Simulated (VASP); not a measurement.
GeF5:

```
CELL_PARAMETERS angstrom
1.87115 -5.49229 0.00000
1.87115 5.49229 0.00000
0.00000 0.00000 3.73695
ATOMIC_POSITIONS crystal
Ge 0.00000 0.00000 0.00000
F 0.33658 0.66342 0.00000
F 0.66342 0.33658 0.00000
F 0.50000 0.50000 0.50000
F 0.83417 0.16583 0.50000
F 0.16583 0.83417 0.50000
```

The cell was generated, and may not be a known phase.

| Item | Value |
| --- | --- |
| Program | VASP 6.6.1 |
| Task | relaxation of cell and atoms |
| Functional | PBE |
| Potentials or basis | VASP PAW PBE potentials, release 64 (Ge_d, F) |
| Cutoff | 600 eV |
| k mesh | 6 × 6 × 6 |
| Occupations | gaussian, width 0.1 eV |
| Spin | no spin polarisation |

At the start: pressure -11.3 GPa; volume 12.80 Å³/atom.

**Question.** How do energy, volume and symmetry change on relaxing?

**Answer.** Over 33 steps the energy falls by 518.6 meV/atom and the volume is 10.94 Å³/atom (-14.5 %); space group Cmmm (No. 65, to 0.1 Å) before and after.

The path:
```
step  energy change (eV)  largest force (eV/Å)  pressure (GPa)  volume (Å³)
   1              0.0000                1.1463          -11.31        76.81
   2             -1.0064                1.5632          -10.67        67.18
   3             -0.4550                0.9706           65.89        43.07
   4             -1.6353                1.8893           -5.33        59.43
   5             -1.9531                1.5341           15.35        50.83
   6             -1.9846                1.7244            8.03        52.95
   7             -2.4202                0.5798           17.35        51.12
   8             -2.4223                0.4441           18.49        50.96
   9             -2.8361                0.2084            5.26        56.05
  10             -2.8735                0.1176            0.94        58.80
  11             -2.8738                0.1229            1.25        58.56
  12             -2.9123                0.2045            0.20        59.17
  13             -2.9560                0.6734           -2.31        60.91
  14             -2.9766                0.6853           -1.64        60.93
  15             -3.0060                0.7139           -0.15        60.95
  16             -2.9741                0.7579            3.76        60.88
  17             -3.0117                0.7199            0.73        60.94
  18             -3.0415                0.5370            1.26        61.15
  19             -3.0787                0.1465            3.02        61.77
  20             -3.0956                0.1231            0.90        63.34
  21             -3.0972                0.1217            0.16        64.00
  22             -3.1023                0.0366           -0.01        64.22
  23             -3.1035                0.1660           -0.36        64.48
  24             -3.1036                0.1261           -0.32        64.42
  25             -3.1053                0.0885            0.15        64.30
  26             -3.1056                0.0579            0.57        64.20
  27             -3.1069                0.0387            0.60        64.36
  28             -3.1096                0.0221            0.46        64.83
  29             -3.1087                0.1527            0.33        65.75
  30             -3.1102                0.0775            0.39        65.20
  31             -3.1109                0.0622           -0.24        65.71
  32             -3.1109                0.0546           -0.11        65.60
  33             -3.1113                0.0321           -0.07        65.65
```

Final structure:
```
Ge F
1.0
     1.65160   -5.12013    0.00000
     1.65160    5.12013    0.00000
     0.00000    0.00000    3.88156
Ge F
1 5
Direct
  0.00000 0.00000 0.00000
  0.38140 0.61860 0.00000
  0.61860 0.38140 0.00000
  0.50000 0.50000 0.50000
  0.87334 0.12666 0.50000
  0.12666 0.87334 0.50000
```

Caveat: an odd number of electrons without spin polarisation forces a metal; a magnetic or distorted state may lie lower.

Cost: the PBE cell relaxation behind this (6 atoms in its input) took 30 min on one MPI rank of Intel Xeon 6975P-C (Granite Rapids). Command: `mpirun -np 1 vasp_std > vasp.out`. The host was shared with other jobs.
